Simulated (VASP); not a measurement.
Input of a VASP 6.6.1 run:

INCAR

```
SYSTEM = H7C2Cl
PREC = Accurate
ENCUT = 520
EDIFF = 1E-6
ISMEAR = -1
SIGMA = 0.05
LREAL = .FALSE.
LASPH = .TRUE.
NELM = 120
ALGO = Normal
ISIF = 2
LWAVE = .FALSE.
LCHARG = .TRUE.
GGA = PE
IVDW = 12
LELF = .TRUE.
LVHAR = .TRUE.
NBANDS = 54
GGA_COMPAT = .FALSE.
```

KPOINTS

```
Automatic mesh
0
G
  1 1 1
  0 0 0
```

File POSCAR:

```
H7C2Cl
1.0
    8.4553600000      0.0000000000      0.0000000000
    0.0000000000      8.4553600000      0.0000000000
    0.0000000000      0.0000000000      8.4553600000
C Cl H
6 3 21
Direct
    0.9256850093     -0.1504607728      0.3693278583
    0.4046782159      0.1752852628      0.5535423684
    0.5350452258      0.7109100026      0.1113258336
    0.9082167998      0.4254815880      0.3637219468
   -0.0711974416      1.0969018469      0.8940246187
    0.9649263899      0.5686570412      0.8281847254
    1.0734137872     -0.0171370586      0.2918503766
    0.5544175529      0.0656270106      0.6535972448
    0.5521586307      0.5924171177      0.2816083526
    0.9094349620     -0.1240396624      0.4960640351
    0.8139097567     -0.1229279416      0.3097088711
    0.9585517352     -0.2785688605      0.3655551035
    0.4374148469      0.2332839761      0.4555571850
    0.3358816183      0.0667269046      0.5210067933
    0.3430250161      0.2513671801      0.6410016841
    0.5770777353      0.6770143436     -0.0085507891
    0.4088530825      0.7539359649      0.1109000681
    0.5860069826      0.8235486130      0.1419099837
    1.0381580441      0.4435647920      0.3450000946
    0.8653682398      0.4150739886      0.2442592628
    0.8556939030      0.5187123907      0.4334055558
    0.8994058207      0.3144041176      0.4329088294
   -0.1546829467      1.0063084245      0.9448444537
   -0.1123311130      1.2056376074      0.9462163645
   -0.0828468569      1.1133884305      0.7630899217
    0.0456988230      1.0609010143      0.9145086667
    0.9524136169      0.6803495061      0.8439380464
    0.8881585172      0.5229700450      0.7294071453
    0.9186243992      0.5083994058      0.9292330545
    1.0877005828      0.5419757408      0.8062814593
```

Potentials or basis: VASP PAW PBE potentials, release 64 (C, Cl, H).

Launch:

```bash
$ cat potpaw_PBE.64/C/POTCAR potpaw_PBE.64/Cl/POTCAR potpaw_PBE.64/H/POTCAR > POTCAR
$ mpirun -np 1 vasp_gam > vasp.out
```

**Question.** Predict the pressure.

**Answer.** 0.6 GPa.

**Question.** Predict the largest force.

**Answer.** 6.537 eV/Å.

Stress tensor (GPa, compression positive):
```
 0.51 -0.19  0.60
-0.19  1.36 -0.04
 0.60 -0.04  0.01
```

Caveat: the k points lie up to 0.74 Å⁻¹ apart; the atoms stand as in a frame of molecular dynamics.

Time and hardware: the PBE+D3(BJ) single point behind this (30 atoms in its input) took 71 s of wall time on one MPI rank of Intel Xeon 8481C. The host was shared, so the time is rough.
